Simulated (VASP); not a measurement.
Write the native input for VASP 6.6.1 that does the following.

```yaml
Task: single point
Functional: r2SCAN
Potentials_or_basis: VASP PAW PBE potentials, release 64 (Hf_pv, Si)
Cutoff: 520 eV
k_mesh: 6 × 10 × 8
Occupations: gaussian, width 0.15 eV
Spin: no spin polarisation
Dipole_correction: no
Further_INCAR_settings: ALGO = Normal; EDIFF = 1e-06; NBANDS = 38
```

HfSi:

```
CELL_PARAMETERS angstrom
6.86284 0.00000 0.00000
0.00000 3.77516 0.00000
0.00000 0.00000 5.22504
ATOMIC_POSITIONS crystal
Hf 0.17561 0.25000 0.12613
Hf 0.32439 0.75000 0.62613
Hf 0.67561 0.25000 0.37387
Hf 0.82439 0.75000 0.87387
Si 0.04286 0.25000 0.63906
Si 0.45714 0.75000 0.13906
Si 0.54286 0.25000 0.86094
Si 0.95714 0.75000 0.36094
```

One way to write it, as run:

POSCAR

```
HfSi
1.0
    6.8628443929      0.0000000000      0.0000000000
    0.0000000000      3.7751575195      0.0000000000
    0.0000000000      0.0000000000      5.2250393615
Hf Si
4 4
Direct
    0.1756138749      0.2500000000      0.1261301680
    0.3243861251      0.7500000000      0.6261301680
    0.6756138749      0.2500000000      0.3738698320
    0.8243861251      0.7500000000      0.8738698320
    0.0428633007      0.2500000000      0.6390606761
    0.4571366993      0.7500000000      0.1390606761
    0.5428633007      0.2500000000      0.8609393239
    0.9571366993      0.7500000000      0.3609393239
```

INCAR.step1

```
SYSTEM = HfSi
PREC = Accurate
ENCUT = 520
ISMEAR = 0
SIGMA = 0.15
LREAL = .False.
LASPH = .True.
NELM = 80
NBANDS = 38
GGA = PE
ALGO = Normal
EDIFF = 1E-4
LWAVE = .True.
LCHARG = .False.
```

INCAR.step2

```
SYSTEM = HfSi
PREC = Accurate
ENCUT = 520
EDIFF = 1E-6
ISMEAR = 0
SIGMA = 0.15
LREAL = .False.
LASPH = .True.
NELM = 80
ALGO = Normal
ISIF = 2
LWAVE = .False.
LCHARG = .True.
METAGGA = R2SCAN
LMIXTAU = .True.
LELF = .True.
LVHAR = .True.
NBANDS = 38
ISTART = 1
```

KPOINTS

```
regular mesh
0
Gamma
  6 10 8
  0 0 0
```

Potentials or basis: VASP PAW PBE potentials, release 64 (Hf_pv, Si).

Command:

```sh
$ cat potpaw_PBE.64/Hf_pv/POTCAR potpaw_PBE.64/Si/POTCAR > POTCAR
$ cp INCAR.step1 INCAR
$ mpirun -np 1 vasp_std > vasp.out
$ cp INCAR.step2 INCAR
$ mpirun -np 1 vasp_std > vasp.out
```

It gave:

```yaml
Pressure: -0.3 GPa
Largest_force: 0.009 eV/Å
Band_gap_on_the_k_mesh: zero (bands 28 and 29 overlap by 0.43 eV)
```

Caveat: the PAW data sets were made with another functional, which shifts forces and pressure a little; spin-orbit coupling is left out, which moves the levels of the heavy elements.

It took 40 min on 1 thread of Oxide Virtual Turin-like Processor, on a shared host, peak memory 0.55 GiB.
